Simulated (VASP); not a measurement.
Wanted: the native input for a VASP 6.6.1 run.

```yaml
Task: single point
Functional: PBE
Potentials_or_basis: VASP PAW PBE potentials, release 64 (Hg)
Cutoff: 500 eV
k_mesh: 6 × 6 × 4
Occupations: gaussian, width 0.1 eV
Spin: no spin polarisation
Hubbard_terms: Hg d U = 5.1 eV, J = 0.55 eV
Dipole_correction: no
LDAUTYPE: 1
Hund's_J: 0.55
Further_INCAR_settings: ALGO = Normal; EDIFF = 1e-06; NBANDS = 19
```

The structure of Hg lies in POSCAR:

```
Hg
1.0
    3.4618096384      0.0000000000      0.0000000000
   -1.7309048192      2.9980150899      0.0000000000
    0.0000000000      0.0000000000      5.4875482800
Hg
2
Direct
    0.6666666667      0.3333333333      0.7500000000
    0.3333333333      0.6666666667      0.2500000000
```

These files were run (other wordings do the same):

INCAR

```
SYSTEM = Hg
ALGO = Normal ; EDIFF = 1E-6
ENCUT = 500 ; GGA = PE
GGA_COMPAT = .False. ; ISIF = 2
ISMEAR = 0 ; LASPH = .True.
LCHARG = .True. ; LDAU = .True.
LDAUJ = 0.55 ; LDAUL = 2
LDAUPRINT = 1 ; LDAUTYPE = 1
LDAUU = 5.1 ; LELF = .True.
LREAL = .False. ; LVHAR = .True.
LWAVE = .False. ; NBANDS = 19
NELM = 200 ; PREC = Accurate
SIGMA = 0.1
```

KPOINTS

```
k-points
0
Gamma
  6 6 4
  0 0 0
```

Potentials or basis: VASP PAW PBE potentials, release 64 (Hg).

The run is started by

```sh
$ cat potpaw_PBE.64/Hg/POTCAR > POTCAR
$ mpirun -np 1 vasp_std > vasp.out
```

Results of the run:

The pressure is 1.5 GPa and the band gap on the k mesh is zero (bands 12 and 13 overlap by 0.01 eV).

Caveat: spin-orbit coupling is left out, which moves the levels of the heavy elements; U without spin polarisation on a metal has little footing; the U is typed as a test and isn't derived for this compound.

Wall time 28 s on 1 thread of Intel(R) Xeon(R) Platinum 8259CL CPU @ 2.50GHz (Skylake/Cascade Lake), on a shared host, peak memory 0.17 GiB.
